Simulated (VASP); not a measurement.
Wanted: the native input for a VASP 6.6.1 run.

| Item | Value |
| --- | --- |
| Task | single point |
| Functional | PBEsol |
| Potentials or basis | VASP PAW PBE potentials, release 64 (Ni) |
| Cutoff | 600 eV |
| k mesh | 8 × 8 × 8 |
| Occupations | fermi-dirac, width 0.1 eV |
| Spin | no spin polarisation |
| Dipole correction | no |
| Further INCAR settings | ALGO = Normal; EDIFF = 1e-06; NBANDS = 50 |

The structure of Ni lies in POSCAR:

```
Ni
1.0
    4.3908161153      0.0000000000      0.0000000000
    0.0000000000      4.3908161153      0.0000000000
    0.0000000000      0.0000000000      4.3908161153
Ni
8
Direct
    0.0000000000      1.0000000000      1.0000000000
    0.5000000000      0.5000000000      0.5000000000
    0.2500000000      0.0000000000      0.5000000000
    0.7500000000      0.0000000000      0.5000000000
    0.5000000000      0.2500000000      1.0000000000
    0.5000000000      0.7500000000      1.0000000000
    1.0000000000      0.5000000000      0.2500000000
    1.0000000000      0.5000000000      0.7500000000
```

These files were run (other wordings do the same):

INCAR

```
SYSTEM = Ni
ALGO = Normal ; EDIFF = 1E-6
ENCUT = 600 ; GGA = PS
GGA_COMPAT = .FALSE. ; ISIF = 2
ISMEAR = -1 ; LASPH = .TRUE.
LCHARG = .TRUE. ; LELF = .TRUE.
LREAL = .FALSE. ; LVHAR = .TRUE.
LWAVE = .FALSE. ; NBANDS = 50
NELM = 120 ; PREC = Accurate
SIGMA = 0.1
```

KPOINTS

```
k-points
0
G
  8 8 8
  0 0 0
```

Potentials or basis: VASP PAW PBE potentials, release 64 (Ni).

Launch:

```console
$ cat potpaw_PBE.64/Ni/POTCAR > POTCAR
$ mpirun -np 1 vasp_std > vasp.out
```

It gave:

The pressure is -0.1 GPa. The band gap on the k mesh is zero (band 40 reaches 9.48 eV, above the bottom of band 41 at 9.29 eV).

Caveat: the PAW data sets were made with another functional, which shifts forces and pressure a little; the run has no spin polarisation.

Wall time 2.6 min on 1 thread of Intel(R) Xeon(R) Platinum 8488C (Sapphire Rapids), on a shared host, peak memory 0.27 GiB.
